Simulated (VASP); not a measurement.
# AcTe (P6_3/mmc) in VASP: a series of runs, part 2 of 2

VASP 6.6.1. Earlier steps stand in the parts before.

### 3 Single point, PBEsol

This run uses another cell than the first one, of 40.30 Å³/atom.

The input, INCAR:

```
SYSTEM = AcTe
PREC     = Accurate       ! precision mode
ENCUT    = 520            ! plane-wave cutoff, eV
EDIFF    = 1E-6           ! SCF threshold, eV
ISMEAR   = 0              ! smearing method
SIGMA    = 0.05           ! smearing width, eV
LREAL    = .False.        ! projectors in reciprocal space
LASPH    = .True.         ! aspherical terms in the spheres
NELM     = 100            ! most SCF steps
ALGO     = Normal         ! electronic algorithm
ISIF     = 2              ! what is computed and relaxed
LWAVE    = .False.        ! write WAVECAR
LCHARG   = .False.        ! write CHGCAR
GGA      = PS             ! functional
NBANDS   = 25             ! bands
```

The input, KPOINTS:

```
Automatic mesh
0
Gamma
  4 4 4
  0 0 0
```

The input, POSCAR:

```
AcTe
1.0
    5.1114671287      0.0000000000      0.0000000000
   -2.5557335644      4.4266603840      0.0000000000
    0.0000000000      0.0000000000      7.1241337930
Ac Te
2 2
Direct
    0.0000000000      0.0000000000      0.0000000000
    0.0000000000      0.0000000000      0.5000000000
    0.3333333333      0.6666666667      0.2500000000
    0.6666666667      0.3333333333      0.7500000000
```

Potentials or basis: VASP PAW PBE potentials, release 64 (Ac, Te).

Run with:

```console
cat potpaw_PBE.64/Ac/POTCAR potpaw_PBE.64/Te/POTCAR > POTCAR
mpirun -np 1 vasp_std > vasp.out
```

OUTCAR:

```text
SYSTEM = AcTe
   PREC = Accurate
   ENCUT = 520
   EDIFF = 1E-6
   ISMEAR = 0
   LREAL = .False.
   LASPH = .True.
   NELM = 100
   ISIF = 2
   GGA = PS

 ion  position               nearest neighbor table
   1  0.000  0.000  0.000-   3 3.45   4 3.45   3 3.45   4 3.45   4 3.45   3 3.45   2 3.56   2 3.56

   2  0.000  0.000  0.500-   3 3.45   4 3.45   3 3.45   4 3.45   4 3.45   3 3.45   1 3.56   1 3.56

   3  0.333  0.667  0.250-   1 3.45   2 3.45   1 3.45   2 3.45   1 3.45   2 3.45
   4  0.667  0.333  0.750-   1 3.45   2 3.45   1 3.45   2 3.45   1 3.45   2 3.45

  LATTYP: Found a hexagonal cell.
 ALAT       =     5.1114671287
 C/A-ratio  =     1.3937551810

  Lattice vectors:

 A1 = (   5.1114671287,   0.0000000000,   0.0000000000)
 A2 = (  -2.5557335644,   4.4266603840,   0.0000000000)
 A3 = (   0.0000000000,   0.0000000000,   7.1241337930)

Analysis of symmetry for initial positions (statically):
=====================================================================
 Subroutine PRICEL returns:
 Original cell was already a primitive cell.

 Routine SETGRP: Setting up the symmetry group for a
 hexagonal supercell.

 Subroutine GETGRP returns: Found 24 space group operations
 (whereof 12 operations were pure point group operations)
 out of a pool of 24 trial point group operations.

The static configuration has the point symmetry D_3d.
 The point group associated with its full space group is D_6h.

Analysis of symmetry for dynamics (positions and initial velocities):
=====================================================================
 Subroutine PRICEL returns:
 Original cell was already a primitive cell.

 Routine SETGRP: Setting up the symmetry group for a
 hexagonal supercell.

 Subroutine GETGRP returns: Found 24 space group operations
 (whereof 12 operations were pure point group operations)
 out of a pool of 24 trial point group operations.

The dynamic configuration has the point symmetry D_3d.
 The point group associated with its full space group is D_6h.

 Subroutine INISYM returns: Found 24 space group operations
 (whereof 12 operations are pure point group operations),
[... 108 lines left out ...]
  volume/ion in A,a.u.               =      40.30       271.95
  Fermi-wavevector in a.u.,A,eV,Ry     =   0.974503  1.841544 12.920856  0.949656
  Thomas-Fermi vector in A             =   2.104968
   LORBIT       =      0    0 simple, 1 ext, 2 COOP (PROOUT), +10 PAW based schemes
   GGA     = PS    functional components
   LHFCALC =     F    Hartree Fock is set to
   AEXX    =    0.0000 exact exchange contribution
   IVDW    =     0    specifies the selected vdW correction
   LEPSILON=     F    determine dielectric tensor
   LRPA    =     F    only Hartree local field effects (RPA)
 non-spin polarized calculation
 Gauss-broadening in eV      SIGMA  =   0.05
  energy-cutoff  :      520.00
  volume of cell :      161.20
 maximum number of plane-waves:      4395
 NGX is ok and might be reduce to    40
   NGX = 19   NGY = 19   NGZ = 27

 number of electron      33.9999999 magnetization

 Free energy of the ion-electron system (eV)
  ---------------------------------------------------
  ext. energy  EPLUGINS =         0.00000000
  ---------------------------------------------------
  free energy    TOTEN  =       -21.07097166 eV

  energy without entropy =      -21.06498837  energy(sigma->0) =      -21.06798001

 E-fermi :   6.5974     XC(G=0):  -9.1268

 val. band max:        6.3573260587   @ k =   0.0000   0.0000   0.2500
 cond. band min:       6.6176920428   @ k =   0.2500   0.0000   0.2500
 fundamental gap:      0.2603659841
 Fermi energy:         6.5973523440

 k-point     1 :       0.0000    0.0000    0.0000
  band No.  band energies     occupation
      1     -29.8154      2.00000
      2     -29.6980      2.00000
      3     -10.4444      2.00000
      4      -9.6510      2.00000
      5      -9.6510      2.00000
      6      -9.4045      2.00000
[... 325 lines left out ...]
     24       8.4848      0.00000
     25       9.4386      0.00000

------------------------ aborting loop because EDIFF is reached ----------------------------------------

  FORCE on cell =-STRESS in cart. coord.  units (eV):
  Direction    XX          YY          ZZ          XY          YZ          ZX
  --------------------------------------------------------------------------------------
  -------------------------------------------------------------------------------------
  Total       -4.0372000     -4.0372000      1.9331958      0.0000000      0.0000000      0.0000000
  in kB      -40.1270291    -40.1270291     19.2146542      0.0000000      0.0000000      0.0000000
  external PRESSURE =     -20.3464680 kB  Pullay stress =       0.0000000 kB

 VOLUME and BASIS-vectors are now :
 -----------------------------------------------------------------------------
  energy-cutoff  :      520.00
  volume of cell :      161.20
      direct lattice vectors                 reciprocal lattice vectors
     5.111467129  0.000000000  0.000000000     0.195638547  0.112951968  0.000000000
    -2.555733564  4.426660384  0.000000000     0.000000000  0.225903935  0.000000000
     0.000000000  0.000000000  7.124133793     0.000000000  0.000000000  0.140367942

 POSITION                                       TOTAL-FORCE (eV/Angst)
 -----------------------------------------------------------------------------------
      0.00000      0.00000      0.00000        -0.000000      0.000000      0.000000
      0.00000      0.00000      3.56207        -0.000000      0.000000      0.000000
     -0.00000      2.95111      1.78103        -0.000000      0.000000     -0.000000
      2.55573      1.47555      5.34310         0.000000     -0.000000      0.000000
 -----------------------------------------------------------------------------------
    total drift:                                0.000000     -0.000000     -0.000000

  FREE ENERGIE OF THE ION-ELECTRON SYSTEM (eV)
  ---------------------------------------------------
  free  energy   TOTEN  =       -21.0709716570 eV

  energy  without entropy=      -21.0649883650  energy(sigma->0) =      -21.06798001
```

stdout:

```text
POSCAR found type information on POSCAR AcTe
 POSCAR found :  2 types and       4 ions
 scaLAPACK will be used
 -----------------------------------------------------------------------------
|                                                                             |
|                                                                             |
|     You enforced a specific xc type in the INCAR file but a different       |
|     I HOPE YOU KNOW WHAT YOU ARE DOING!                                     |
|                                                                             |
 -----------------------------------------------------------------------------

 LDA part: xc-table for (Slater+PW92), standard interpolation
 POSCAR, INCAR and KPOINTS ok, starting setup
 FFT: planning ... GRIDC
 FFT: planning ... GRID_SOFT
 FFT: planning ... GRID
 WAVECAR not read
 entering main loop
```

It took 33 s on 1 thread of AMD EPYC 9R45 (Zen 5), shared host; peak memory 0.27 GiB.

Results:

* Free energy: -21.0710 eV
* Pressure: -2.0 GPa
* Band gap on the k mesh: zero (bands 17 and 18 overlap by 0.97 eV)

Caveat: the stress differs along the axes, from -4 to 2 GPa; the PAW data sets were made with another functional, which shifts forces and pressure a little; spin-orbit coupling is left out, which moves the levels of the heavy elements.

### 4 Single point, PBEsol

This run uses another cell than the first one, of 36.20 Å³/atom.

The input, INCAR:

```
SYSTEM = AcTe
  PREC = Accurate
  ENCUT = 520
  EDIFF = 1E-6
  ISMEAR = 0
  SIGMA = 0.05
  LREAL = .False.
  LASPH = .True.
  NELM = 100
  ALGO = Normal
  ISIF = 2
  LWAVE = .False.
  LCHARG = .False.
  GGA = PS
  NBANDS = 25
```

The input, KPOINTS:

```
regular mesh
0
Gamma
  8 8 4
  0 0 0
```

The input, POSCAR:

```
AcTe
1.0
    4.3982609919      0.0000000000      0.0000000000
   -2.1991304960      3.8090057515      0.0000000000
    0.0000000000      0.0000000000      8.6420425785
Ac Te
2 2
Direct
    0.0000000000      0.0000000000      0.0000000000
    0.0000000000      0.0000000000      0.5000000000
    0.3333333333      0.6666666667      0.2500000000
    0.6666666667      0.3333333333      0.7500000000
```

Run with:

```console
cat potpaw_PBE.64/Ac/POTCAR potpaw_PBE.64/Te/POTCAR > POTCAR
mpirun -np 1 vasp_std > vasp.out
```

It took 69 s on 1 thread of AMD EPYC 9R45 (Zen 5), shared host; peak memory 0.3 GiB.

The run converged. Its results:

- Free energy: -21.7358 eV
- Pressure: 0.4 GPa
- Band gap on the k mesh: zero (bands 17 and 18 overlap by 0.75 eV)

Stress tensor (GPa, compression positive):
```
0.45 0.00 0.00
0.00 0.45 0.00
0.00 0.00 0.35
```

Levels at points of the mesh, in eV from the Fermi level:
| k point | band 13 | band 14 | band 15 | band 16 | band 17 | band 18 | band 19 | band 20 | band 21 | band 22 |
| --- | --- | --- | --- | --- | --- | --- | --- | --- | --- | --- |
| (0.00, 0.00, 0.00) | -3.04 | -2.63 | -1.97 | -1.97 | -1.42 | 0.72 | 0.72 | 0.99 | 1.01 | 1.01 |
| (0.50, 0.00, 0.00) | -3.41 | -3.38 | -2.76 | -2.30 | -1.14 | -0.25 | 2.28 | 2.32 | 2.74 | 2.79 |
| (0.00, 0.00, 0.50) | -2.60 | -2.60 | -2.60 | -2.60 | 0.12 | 0.12 | 1.35 | 1.35 | 1.35 | 1.35 |
| (0.50, 0.00, 0.50) | -3.55 | -3.55 | -2.92 | -2.92 | -0.38 | -0.38 | 1.68 | 1.68 | 3.07 | 3.07 |

Caveat: the PAW data sets were made with another functional, which shifts forces and pressure a little; spin-orbit coupling is left out, which moves the levels of the heavy elements.

### 5 Relaxation of shape and atoms at fixed volume, PBEsol

This run uses another cell than the first one, of 36.20 Å³/atom.

The input, INCAR:

```
SYSTEM = AcTe
  PREC = Accurate
  ENCUT = 600
  EDIFF = 1E-6
  ISMEAR = 0
  SIGMA = 0.05
  LREAL = .FALSE.
  LASPH = .TRUE.
  NELM = 100
  ALGO = Normal
  ISIF = 4
  LWAVE = .FALSE.
  LCHARG = .FALSE.
  GGA = PS
  IBRION = 2
  NSW = 60
  EDIFFG = -0.01
```

The input, KPOINTS:

```
regular mesh
0
G
  8 8 4
  0 0 0
```

The input, POSCAR:

```
AcTe
1.0
    4.3497639992      0.0000000000      0.0000000000
   -2.1748819996      3.7670061238      0.0000000000
    0.0000000000      0.0000000000      8.8358229733
Ac Te
2 2
Direct
    0.0000000000      0.0000000000      0.0000000000
    0.0000000000      0.0000000000      0.5000000000
    0.3333333333      0.6666666667      0.2500000000
    0.6666666667      0.3333333333      0.7500000000
```

Run with:

```console
cat potpaw_PBE.64/Ac/POTCAR potpaw_PBE.64/Te/POTCAR > POTCAR
mpirun -np 1 vasp_std > vasp.out
```

Wall time 3 min (1 thread of AMD EPYC 9R45 (Zen 5), shared host); peak memory 0.35 GiB.

It converged, with:

```
Free energy               : -21.7359 eV
Energy gained by relaxing : 3.6 meV/atom
Ionic steps               : 4
Pressure after relaxing   : 0.4 GPa
Band gap on the k mesh    : zero (bands 17 and 18 overlap by 0.75 eV)
```

Step by step:
| step | energy change (eV) | largest force (eV/Å) | pressure (GPa) | volume (Å³) |
| --- | --- | --- | --- | --- |
| 1 | 0.0000 | 0.0000 | 0.10 | 144.78 |
| 2 | -0.0095 | 0.0000 | 0.24 | 144.78 |
| 3 | -0.0145 | 0.0000 | 0.41 | 144.78 |
| 4 | -0.0145 | 0.0000 | 0.44 | 144.78 |

Final structure:
```
Ac Te
1.0
     4.40191    0.00000    0.00000
    -2.20095    3.81216    0.00000
     0.00000    0.00000    8.62773
Ac Te
2 2
Cartesian
  -2.2010 3.8122 0.0000
  -2.2010 3.8122 4.3139
  0.0000 2.5414 2.1569
  2.2010 1.2707 6.4708
```

Levels at points of the mesh, in eV from the Fermi level:
```tsv
k point	band 14	band 15	band 16	band 17	band 18	band 19	band 20	band 21
(0.00, 0.00, 0.00)	-2.64	-1.98	-1.98	-1.43	0.71	0.71	0.98	0.99
(0.50, 0.00, 0.00)	-3.39	-2.77	-2.32	-1.16	-0.25	2.27	2.30	2.74
(0.00, 0.00, 0.50)	-2.63	-2.63	-2.63	0.12	0.12	1.34	1.34	1.34
(0.50, 0.00, 0.50)	-3.56	-2.94	-2.94	-0.38	-0.38	1.68	1.68	3.06
```

Caveat: the PAW data sets were made with another functional, which shifts forces and pressure a little; spin-orbit coupling is left out, which moves the levels of the heavy elements.

### 6 Overview

| task | cell | k mesh | cutoff (eV) | gap on the mesh (eV) | pressure (GPa) |
| --- | --- | --- | --- | --- | --- |
| single point | a = 4.415, b = 4.415, c = 8.636 Å, angles 90.0, 90.0, 120.0°, 4 atoms | 8 × 8 × 4 | 520 | none | 0.1 |
| single point | a = 5.111, b = 5.111, c = 7.124 Å, angles 90.0, 90.0, 120.0°, 4 atoms | 4 × 4 × 4 | 520 | none | -2.0 |
| single point | a = 4.398, b = 4.398, c = 8.642 Å, angles 90.0, 90.0, 120.0°, 4 atoms | 8 × 8 × 4 | 520 | none | 0.4 |
| relaxation of shape and atoms at fixed volume | relaxed from a = 4.350, b = 4.350, c = 8.836 Å, angles 90.0, 90.0, 120.0°, 4 atoms | 8 × 8 × 4 | 600 | none | 0.4 |

Alike in all rows: level PBEsol; potentials or basis VASP PAW PBE potentials, release 64 (Ac, Te); no spin polarisation; smearing gaussian 0.05 eV.

Caveats: the PAW data sets were made with another functional, which shifts forces and pressure a little; spin-orbit coupling is left out, which moves the levels of the heavy elements; the stress differs along the axes, from -4 to 2 GPa (at least some runs).

Total energies depend on the potentials used, so only differences within one code and one set of settings carry meaning.

The gap in the log of VASP goes by the Fermi energy; the results here count the filled bands.